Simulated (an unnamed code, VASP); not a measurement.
Two plane-wave programs on TiC

```
CELL_PARAMETERS angstrom
4.24946 0.00000 0.00000
0.00000 4.24946 0.00000
0.00000 0.00000 4.25712
ATOMIC_POSITIONS crystal
Ti 0.50000 0.50000 0.02045
Ti 0.00000 0.50000 0.52019
Ti 0.50000 0.00000 0.52019
C 0.00000 0.50000 0.02024
C 0.50000 0.00000 0.02024
C 0.00000 0.00000 0.51920
```

Alike in both runs: functional PBE; k mesh 4 × 4 × 4; occupations gaussian, width 0.1 eV; no spin polarisation.

The unnamed code relaxed the structure, and its values are those at the end. VASP's run is a single point on that final structure, the one shown.

```csv
,VASP,unnamed code
version,VASP 6.6.1,unnamed code
potentials or method,"VASP PAW PBE potentials, release 64 (Ti_sv, C)","scalar-relativistic, plane waves, PAW"
plane-wave cutoff (eV),520,420
valence electrons in the cell,48,48
```

|  | VASP | unnamed code | unnamed code less VASP |
| --- | --- | --- | --- |
| gap on the k mesh at the Fermi level (eV) | none | none | - |
| pressure (GPa) | 0.1 | 0.1 | -0.01 |
| rms of the force components (eV/Å) | 0.003 | 0.003 | 0.0000 |

A gap of «none» marks a metal or a gap that the smearing closes.

The k mesh is coarse, so the values compare programs but aren't converged.

Time and hardware:

- unnamed code: 75 s of wall time on 1 thread of an Arm Neoverse V2, started by `dft run input.yaml --threads 1 --pin off --max-ram 2560MiB --backend cpu --events-out ev --progress --plain --runs-dir out`.

Each run was timed once on a host shared with other jobs, which can slow it. The unnamed code's time covers its whole relaxation, of 15 steps. The unnamed code was a development build. These times show the scale of the cost.
